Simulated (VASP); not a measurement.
# TaC (Fm-3m) in VASP: single point with LDA

Aim: the single point of TaC with LDA.

Everything below comes from runs of VASP 6.6.1. Logs are shortened: lines on timing, memory, paths and dates and some standing lists are left out, and cuts for length are marked.

## (1) The cell of the first run

Symmetry: Fm-3m, No. 225, cubic system. The conventional cell has a = 4.440 Å, b = 4.440 Å, c = 4.440 Å, α = 90.00°, β = 90.00°, γ = 90.00°. Ta (site symmetry m-3m) has 6 C at 2.22 Å within 2.9 Å. Within 2.9 Å of C (site symmetry m-3m) lie 6 Ta at 2.22 Å.

## (2) Single point, LDA

INCAR

```
SYSTEM = TaC
PREC = Accurate
ENCUT = 700
EDIFF = 1E-6
ISMEAR = 0
SIGMA = 0.1
LREAL = .FALSE.
LASPH = .TRUE.
NELM = 120
ALGO = Normal
ISIF = 2
LWAVE = .FALSE.
LCHARG = .TRUE.
LELF = .TRUE.
LVHAR = .TRUE.
NBANDS = 16
GGA_COMPAT = .FALSE.
```

KPOINTS

```
Automatic mesh
0
G
  8 8 8
  0 0 0
```

POSCAR

```
TaC
1.0
    0.0000000000      2.2200000000      2.2200000000
    2.2200000000      0.0000000000      2.2200000000
    2.2200000000      2.2200000000      0.0000000000
Ta C
1 1
Direct
    0.0000000000      0.0000000000      0.0000000000
    0.5000000000      0.5000000000      0.5000000000
```

Potentials or basis: VASP PAW LDA potentials, release 64 (Ta_sv_GW, C).

The run is started by

```bash
$ cat potpaw_LDA.64/Ta_sv_GW/POTCAR potpaw_LDA.64/C/POTCAR > POTCAR
$ mpirun -np 1 vasp_std > vasp.out
```

OUTCAR:

```text
SYSTEM = TaC
   PREC = Accurate
   ENCUT = 700
   EDIFF = 1E-6
   ISMEAR = 0
   LREAL = .FALSE.
   LASPH = .TRUE.
   NELM = 120
   ISIF = 2

 ion  position               nearest neighbor table
   1  0.000  0.000  0.000-   2 2.22   2 2.22   2 2.22   2 2.22   2 2.22   2 2.22
   2  0.500  0.500  0.500-   1 2.22   1 2.22   1 2.22   1 2.22   1 2.22   1 2.22

  LATTYP: Found a face centered cubic cell.
 ALAT       =     4.4400000000

  Lattice vectors:

 A1 = (   0.0000000000,   2.2200000000,   2.2200000000)
 A2 = (   2.2200000000,   0.0000000000,   2.2200000000)
 A3 = (   2.2200000000,   2.2200000000,   0.0000000000)

Analysis of symmetry for initial positions (statically):
=====================================================================
 Subroutine PRICEL returns:
 Original cell was already a primitive cell.

 Routine SETGRP: Setting up the symmetry group for a
 face centered cubic supercell.

 Subroutine GETGRP returns: Found 48 space group operations
 (whereof 48 operations were pure point group operations)
 out of a pool of 48 trial point group operations.

The static configuration has the point symmetry O_h .

Analysis of symmetry for dynamics (positions and initial velocities):
=====================================================================
 Subroutine PRICEL returns:
 Original cell was already a primitive cell.

 Routine SETGRP: Setting up the symmetry group for a
 face centered cubic supercell.

 Subroutine GETGRP returns: Found 48 space group operations
 (whereof 48 operations were pure point group operations)
 out of a pool of 48 trial point group operations.

The dynamic configuration has the point symmetry O_h .

 Subroutine INISYM returns: Found 48 space group operations
 (whereof 48 operations are pure point group operations),
 and found     1 'primitive' translations

----------------------------------------------------------------------------------------

                                     Primitive cell

  volume of cell :      21.8821

  direct lattice vectors                    reciprocal lattice vectors
     0.000000000  2.220000000  2.220000000    -0.225225225  0.225225225  0.225225225
     2.220000000  0.000000000  2.220000000     0.225225225 -0.225225225  0.225225225
     2.220000000  2.220000000  0.000000000     0.225225225  0.225225225 -0.225225225

  length of vectors
     3.139554108  3.139554108  3.139554108     0.390101533  0.390101533  0.390101533

  position of ions in fractional coordinates (direct lattice)
     0.000000000  0.000000000  0.000000000
     0.500000000  0.500000000  0.500000000

  ion indices of the primitive-cell ions
   primitive index   ion index
                 1           1
                 2           2

----------------------------------------------------------------------------------------

 KPOINTS: Automatic mesh

Automatic generation of k-mesh.
 Grid dimensions read from file:
 generate k-points for:    8    8    8

 Generating k-lattice:

  Cartesian coordinates                     Fractional coordinates (reciprocal lattice)
    -0.028153153  0.028153153  0.028153153     0.125000000  0.000000000  0.000000000
     0.028153153 -0.028153153  0.028153153     0.000000000  0.125000000  0.000000000
     0.028153153  0.028153153 -0.028153153     0.000000000  0.000000000  0.125000000

  Length of vectors
     0.048762692  0.048762692  0.048762692

  Shift w.r.t. Gamma in fractional coordinates (k-lattice)
     0.000000000  0.000000000  0.000000000

 Subroutine IBZKPT returns following result:
 ===========================================

 Found     29 irreducible k-points:

 Following reciprocal coordinates:
            Coordinates               Weight
  0.000000  0.000000  0.000000      1.000000
  0.125000  0.000000  0.000000      8.000000
  0.250000  0.000000  0.000000      8.000000
  0.375000  0.000000  0.000000      8.000000
  0.500000  0.000000  0.000000      4.000000
  0.125000  0.125000  0.000000      6.000000
[... 16 lines left out ...]
  0.500000  0.250000  0.125000     48.000000
 -0.375000  0.250000  0.125000     24.000000
 [... further k-points ...]
   k-points           NKPTS =     29   k-points in BZ     NKDIM =     29   number of bands    NBANDS=     16
   number of dos      NEDOS =    301   number of ions     NIONS =      2
   total plane-waves  NPLWV =  21952
   dimension x,y,z NGX =    28 NGY =   28 NGZ =   28
   dimension x,y,z NGXF=    56 NGYF=   56 NGZF=   56
   ions per type =               1   1
   NGX,Y,Z   is equivalent  to a cutoff of  14.83, 14.83, 14.83 a.u.
   NGXF,Y,Z  is equivalent  to a cutoff of  29.65, 29.65, 29.65 a.u.
 SYSTEM =  TaC
   PREC   = accura    normal or accurate (medium, high low for compatibility)
   ISTART =      0    job   : 0-new  1-cont  2-samecut
   ICHARG =      2    charge: 1-file 2-atom 10-const
   ISPIN  =      1    spin polarized calculation?
   LNONCOLLINEAR =      F non collinear calculations
   LSORBIT =      F    spin-orbit coupling
   LASPH  =      T    aspherical Exc in radial PAW
   ENCUT  =  700.0 eV  51.45 Ry    7.17 a.u.   6.77  6.77  6.77*2*pi/ulx,y,z
   NELM   =    120;   NELMIN=  2; NELMDL= -5     # of ELM steps
   EDIFF  = 0.1E-05   stopping-criterion for ELM
   LREAL  =      F    real-space projection
   EDIFFG = 0.1E-04   stopping-criterion for IOM
   NSW    =      0    number of steps for IOM
   IBRION =     -1    ionic relax: 0-MD 1-quasi-New 2-CG
   NFREE  =      0    steps in history (QN), initial steepest desc. (CG)
   ISIF   =      2    stress and relaxation
   ISYM   =      2    0-nonsym 1-usesym 2-fastsym
   POTIM  = 0.5000    time-step for ionic-motion
   TEBEG  =    0.0;   TEEND  =   0.0 temperature during run
   PSTRESS=    0.0 pullay stress
   NELECT =      17.0000    total number of electrons
   NUPDOWN=      -1.0000    fix difference up-down
   EMIN   =  10.00;   EMAX   =-10.00  energy-range for DOS
   EFERMI =   0.00;   METHOD = LEGACY
   ISMEAR =     0;   SIGMA  =   0.10  broadening in eV -4-tet -1-fermi 0-gaus
   EFERMI_NEDOS =   21; number of points for ismear=-14 and -15
   IALGO  =     38    algorithm
   IMIX   =      4    mixing-type and parameters
     AMIX     =   0.40;   BMIX     =  1.00
     AMIX_MAG =   1.60;   BMIX_MAG =  1.00
  volume/ion in A,a.u.               =      10.94        73.83
  Fermi-wavevector in a.u.,A,eV,Ry     =   1.504971  2.843983 30.816353  2.264938
  Thomas-Fermi vector in A             =   2.615881
   LORBIT       =      0    0 simple, 1 ext, 2 COOP (PROOUT), +10 PAW based schemes
   GGA     = CA    functional components
   LHFCALC =     F    Hartree Fock is set to
   AEXX    =    0.0000 exact exchange contribution
   IVDW    =     0    specifies the selected vdW correction
   LEPSILON=     F    determine dielectric tensor
   LRPA    =     F    only Hartree local field effects (RPA)
 non-spin polarized calculation
 Gauss-broadening in eV      SIGMA  =   0.10
  energy-cutoff  :      700.00
  volume of cell :       21.88
 maximum number of plane-waves:       941
   NGX = 13   NGY = 13   NGZ = 13

 number of electron      17.0000000 magnetization

 Free energy of the ion-electron system (eV)
  ---------------------------------------------------
  ext. energy  EPLUGINS =         0.00000000
  ---------------------------------------------------
  free energy    TOTEN  =       -26.79537946 eV

  energy without entropy =      -26.78990822  energy(sigma->0) =      -26.79264384

 E-fermi :  12.5717     XC(G=0): -13.8190

 val. band max:       12.2487528523   @ k =   0.3750   0.1250   0.0000
 cond. band min:      12.6364190719   @ k =  -0.3750   0.3750   0.1250
 fundamental gap:      0.3876662196
 Fermi energy:        12.5716705130

 k-point     1 :       0.0000    0.0000    0.0000
  band No.  band energies     occupation
      1     -56.0206      2.00000
      2     -22.4601      2.00000
      3     -22.4601      2.00000
      4     -22.4601      2.00000
      5      -2.3084      2.00000
      6      10.9796      2.00000
[... 8 lines left out ...]
     15      22.2876      0.00000
     16      36.6407      0.00000

 k-point     2 :       0.1250    0.0000    0.0000
  band No.  band energies     occupation
      1     -56.0131      2.00000
      2     -22.5771      2.00000
      3     -22.4719      2.00000
      4     -22.4719      2.00000
      5      -1.8658      2.00000
      6       9.3971      2.00000
[... 8 lines left out ...]
     15      23.3480      0.00000
     16      32.9073      0.00000

 k-point     3 :       0.2500    0.0000    0.0000
  band No.  band energies     occupation
      1     -55.9954      2.00000
      2     -22.8502      2.00000
      3     -22.5001      2.00000
      4     -22.5001      2.00000
      5      -0.6702      2.00000
      6       7.1694      2.00000
[... 8 lines left out ...]
     15      25.2722      0.00000
     16      30.0926      0.00000

 k-point     4 :       0.3750    0.0000    0.0000
  band No.  band energies     occupation
      1     -55.9776      2.00000
      2     -23.1111      2.00000
      3     -22.5281      2.00000
      4     -22.5281      2.00000
      5       0.9570      2.00000
      6       5.0661      2.00000
[... 8 lines left out ...]
     15      26.1106      0.00000
     16      26.5548      0.00000
[... 324 lines left out ...]
 k-point    22 :       0.3750    0.2500    0.1250
  band No.  band energies     occupation
      1     -55.9821      2.00000
      2     -22.9051      2.00000
      3     -22.6435      2.00000
      4     -22.5432      2.00000
      5      -0.0221      2.00000
      6       6.1106      2.00000
[... 8 lines left out ...]
     15      26.0901      0.00000
     16      26.4758      0.00000

 k-point    23 :       0.5000    0.2500    0.1250
  band No.  band energies     occupation
      1     -55.9677      2.00000
      2     -23.0450      2.00000
      3     -22.7186      2.00000
      4     -22.5826      2.00000
      5       0.9423      2.00000
      6       5.3171      2.00000
[... 8 lines left out ...]
     15      24.8494      0.00000
     16      26.1904      0.00000

 k-point    24 :      -0.3750    0.2500    0.1250
  band No.  band energies     occupation
      1     -55.9618      2.00000
      2     -23.1055      2.00000
      3     -22.7390      2.00000
      4     -22.6059      2.00000
      5       1.4093      2.00000
      6       4.9147      2.00000
[... 8 lines left out ...]
     15      25.1550      0.00000
     16      26.4445      0.00000

 [... further k-points ...]
[... 5 lines left out ...]
  --------------------------------------------------------------------------------------
  -------------------------------------------------------------------------------------
  Total       -0.7028840     -0.7028840     -0.7028840      0.0000000      0.0000000      0.0000000
  in kB      -51.4642122    -51.4642122    -51.4642122      0.0000000      0.0000000      0.0000000
  external PRESSURE =     -51.4642122 kB  Pullay stress =       0.0000000 kB

 VOLUME and BASIS-vectors are now :
 -----------------------------------------------------------------------------
  energy-cutoff  :      700.00
  volume of cell :       21.88
      direct lattice vectors                 reciprocal lattice vectors
     0.000000000  2.220000000  2.220000000    -0.225225225  0.225225225  0.225225225
     2.220000000  0.000000000  2.220000000     0.225225225 -0.225225225  0.225225225
     2.220000000  2.220000000  0.000000000     0.225225225  0.225225225 -0.225225225

 POSITION                                       TOTAL-FORCE (eV/Angst)
 -----------------------------------------------------------------------------------
      0.00000      0.00000      0.00000        -0.000000      0.000000     -0.000000
      2.22000      2.22000      2.22000         0.000000     -0.000000      0.000000
 -----------------------------------------------------------------------------------
    total drift:                               -0.000000      0.000000      0.000000

  FREE ENERGIE OF THE ION-ELECTRON SYSTEM (eV)
  ---------------------------------------------------
  free  energy   TOTEN  =       -26.7953794561 eV

  energy  without entropy=      -26.7899082220  energy(sigma->0) =      -26.79264384
```

Wall time 13 s (1 thread of AMD EPYC 7R13 (Zen 3), shared host); peak memory 0.13 GiB.

Results:

```yaml
Free_energy: -26.7954 eV
Pressure: -5.1 GPa
Band_gap_on_the_k_mesh: zero (an odd number of electrons rules out a gap without spin polarisation)
```

Caveat: the cell stands under tension; spin-orbit coupling is left out, which moves the levels of the heavy elements; an odd number of electrons without spin polarisation forces a metal; a magnetic or distorted state may lie lower.

The gap in the log of VASP goes by the Fermi energy; the results here count the filled bands.